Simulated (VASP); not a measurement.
Wanted: the native input for a VASP 6.6.1 run.

* Task: single point
* Functional: PBE
* Dispersion: D3(BJ)
* Potentials or basis: VASP PAW PBE potentials, release 64 (As)
* Cutoff: 520 eV
* k mesh: 9 × 9 × 1
* Occupations: gaussian, width 0.05 eV
* Spin: no spin polarisation
* Dipole correction: yes
* Further INCAR settings: ALGO = Normal; EDIFF = 1e-07; NBANDS = 18

The structure of As lies in POSCAR:

```
As
1.0
    3.5713380906      0.0000000000      0.0000000000
   -1.7856690453      3.0928695120      0.0000000000
    0.0000000000      0.0000000000     20.2952802043
As
4
Direct
    0.3333333333      0.6666666667      0.2905917062
    0.6666666667      0.3333333333      0.2217264287
    0.8333333333      0.3333333333      0.5624598473
    0.5000000000      0.6666666667      0.4935945698
```

The input as run:

INCAR

```
SYSTEM = As
PREC = Accurate
ENCUT = 520
EDIFF = 1E-7
ISMEAR = 0
SIGMA = 0.05
LREAL = .FALSE.
LASPH = .TRUE.
NELM = 80
ALGO = Normal
ISIF = 2
LWAVE = .FALSE.
LCHARG = .TRUE.
LDIPOL = .TRUE.
IDIPOL = 3
DIPOL = 0.5 0.5 0.392
GGA = PE
IVDW = 12
LELF = .TRUE.
LVHAR = .TRUE.
LVACPOTAV = .TRUE.
NBANDS = 18
```

KPOINTS

```
Automatic mesh
0
G
  9 9 1
  0 0 0
```

Potentials or basis: VASP PAW PBE potentials, release 64 (As).

Launch:

```sh
$ cat potpaw_PBE.64/As/POTCAR > POTCAR
$ mpirun -np 1 vasp_std > vasp.out
```

Results of the run:

```yaml
Largest_force: 0.138 eV/Å
Band_gap_on_the_k_mesh: 1.34 eV, indirect (least direct gap 1.91 eV)
Dispersion_energy_per_atom: -0.247 eV
```

It took 2.5 min on 1 thread of AMD EPYC 9R45 (Zen 5) (shared host), peak memory 0.33 GiB.
